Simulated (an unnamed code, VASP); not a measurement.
**Two plane-wave programs on ZnO**

Contents of INCAR:

```
ALGO     = Normal         # electronic algorithm
EDIFF    = 1E-6           # SCF threshold, eV
ENCUT    = 600            # plane-wave cutoff, eV
GGA      = PE             # functional
GGA_COMPAT= F            
ISIF     = 2              # what is computed and relaxed
ISMEAR   = -1             # smearing method
LASPH    = T              # aspherical terms in the spheres
LCHARG   = F              # write CHGCAR
LREAL    = F              # projectors in reciprocal space
LWAVE    = F              # write WAVECAR
NBANDS   = 16             # bands
NELM     = 120            # most SCF steps
PREC     = Accurate       # precision mode
SIGMA    = 0.02           # smearing width, eV
```

KPOINTS

```
k-points
0
Gamma
  10 10 10
```

Contents of POSCAR:

```
ZnO
1.0
    0.0000000000      2.1337703963      2.1337703963
    2.1962898689      0.0000000000      2.1337703963
    2.1962898689      2.1337703963      0.0000000000
Zn O
1 1
Direct
    0.0000000000      0.0000000000      0.0000000000
    0.5000000000      0.5000000000      0.5000000000
```

Input for the unnamed code:

```yaml
crystal:
  lattice:
    - [0.0, 2.1337703963, 2.1337703963]
    - [2.1962898689, 0.0, 2.1337703963]
    - [2.1962898689, 2.1337703963, 0.0]
  atoms:
    - { symbol: Zn, position: [0.0, 0.0, 0.0] }
    - { symbol: O, position: [0.5, 0.5, 0.5] }
kpoints:
  mp_grid: { grid: [10, 10, 10] }
  band_path:
    path:
      - [0.0, 0.0, 0.0]
      - [0.5, 0.0, 0.5]
      - [0.625, 0.25, 0.625]
      - [0.375, 0.375, 0.75]
      - [0.5, 0.5, 0.5]
      - [0.5, 0.25, 0.75]
    npoints: 1
hamiltonian:
  xc: pbe
scf:
  occupations: { method: fermi_dirac, width: 0.02 }
  n_extra_bands: 4
output:
  forces: true
  stress: true
  eigenvalues: true
```

Change from the starting cell: uniaxial_x strain +2.9%.

Alike in both runs: task single point; functional PBE; k mesh 10 × 10 × 10; occupations fermi-dirac, width 0.02 eV; no spin polarisation.

```csv
,VASP,unnamed code
version,VASP 6.6.1,unnamed code
potentials or method,"VASP PAW PBE potentials, release 64 (Zn, O)","plane waves, PAW"
plane-wave cutoff (eV),600,420
valence electrons in the cell,18,18
```

|  | VASP | unnamed code | unnamed code less VASP |
| --- | --- | --- | --- |
| gap on the k mesh at the Fermi level (eV) | 0.71 | 0.74 | +0.031 |
| pressure (GPa) | 3.5 | 2.7 | -0.79 |
| traceless stress, the component that is largest in VASP (GPa) | -1.91 | -1.72 | +0.189 |
